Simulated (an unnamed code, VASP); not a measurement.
MoS2 in VASP and in the unnamed code

Contents of INCAR:

```
PREC = Accurate
ENCUT = 400
EDIFF = 1E-6
ISMEAR = 0
SIGMA = 0.04
LREAL = False
LASPH = True
NELM = 120
ALGO = Normal
ISIF = 2
LWAVE = False
LCHARG = True
LDIPOL = True
IDIPOL = 3
DIPOL = 0.5 0.5 0.616
GGA = PS
IVDW = 13
LELF = True
LVHAR = True
LVACPOTAV = True
NBANDS = 49
GGA_COMPAT = False
NELMDL = -8
```

File KPOINTS:

```
Automatic mesh
0
Gamma
  9 9 1
```

POSCAR

```
MoS2
1.0
    0.0000000284      5.4129525108      0.0000000000
   -4.6877543980     -2.7064762308      0.0000000000
    0.0000000000      0.0000000000     32.6639266095
S Mo
6 3
Direct
    0.8333333333      0.1666666667      0.5676221107
    0.5000000000      0.5000000000      0.5676191563
    0.1666666667      0.8333333333      0.5680825383
    0.8333333333      0.1666666667      0.6637744839
    0.5000000000      0.5000000000      0.6637718140
    0.1666666667      0.8333333333      0.6637773616
    0.1666676696      0.4998883648      0.6159297836
    0.8332206952      0.8333323304      0.6159297836
    0.5001116352      0.1667793048      0.6159297836
```

Input for the unnamed code:

```yaml
crystal:
  lattice:
    - [2.84e-08, 5.4129525108, 0.0]
    - [-4.687754398, -2.7064762308, 0.0]
    - [0.0, 0.0, 32.6639266095]
  atoms:
    - { symbol: S, position: [0.8333333333, 0.1666666667, 0.5676221107] }
    - { symbol: S, position: [0.5, 0.5, 0.5676191563] }
    - { symbol: S, position: [0.1666666667, 0.8333333333, 0.5680825383] }
    - { symbol: Mo, position: [0.1666676696, 0.4998883648, 0.6159297836] }
    - { symbol: Mo, position: [0.8332206952, 0.8333323304, 0.6159297836] }
    - { symbol: Mo, position: [0.5001116352, 0.1667793048, 0.6159297836] }
    - { symbol: S, position: [0.8333333333, 0.1666666667, 0.6637744839] }
    - { symbol: S, position: [0.5, 0.5, 0.663771814] }
    - { symbol: S, position: [0.1666666667, 0.8333333333, 0.6637773616] }
basis:
  ecutwfc: 420
kpoints:
  mp_grid: { grid: [9, 9, 1] }
hamiltonian:
  xc: pbesol
  dispersion: d4
  pseudopotentials: { kind: paw, paw: { folder: soft_1 } }
scf:
  occupations: { method: gaussian, width: 0.04 }
  n_extra_bands: 9
  max_iter: 160
output:
  forces: true
  eigenvalues: true
efield:
  axis: 3
  dipole_correction: true
```

Alike in both runs: task single point; functional PBEsol; dispersion D4; k mesh 9 × 9 × 1; occupations gaussian, width 0.04 eV; no spin polarisation.

```csv
,VASP,unnamed code
version,VASP 6.6.1,unnamed code
potentials or method,"VASP PAW PBE potentials, release 64 (S, Mo_sv)","scalar-relativistic, plane waves, PAW"
plane-wave cutoff (eV),400,420
valence electrons in the cell,78,78
```

```csv
,VASP,unnamed code,unnamed code less VASP
gap on the k mesh at the Fermi level (eV),1.88,1.87,-0.005
least direct gap on the mesh (eV),1.88,1.87,-0.005
rms of the force components (eV/Å),0.094,0.094,+0.0007
```

VASP's potentials were made for PBE, not for PBEsol, and the unnamed code warns of the same on its side. The unnamed code's warnings: structure snapped to symmetry.

Time and hardware:

|  | VASP | unnamed code |
| --- | --- | --- |
| wall time | not given | 20 s |
| run on | 1 core | 2 threads |
| processor | Intel Xeon 8259CL | AMD EPYC 7R13 (Zen 3) |
| launch command | `mpirun -np 1 vasp_std > vasp.out` | `dft run input.yaml --threads 2 --pin off --max-ram 22528MiB --backend cpu --events-out ev --progress --plain --runs-dir out` |

Each time is that of a single run on a shared host, so it is rough. A time includes anything else that the run computed. The unnamed code was a development build.
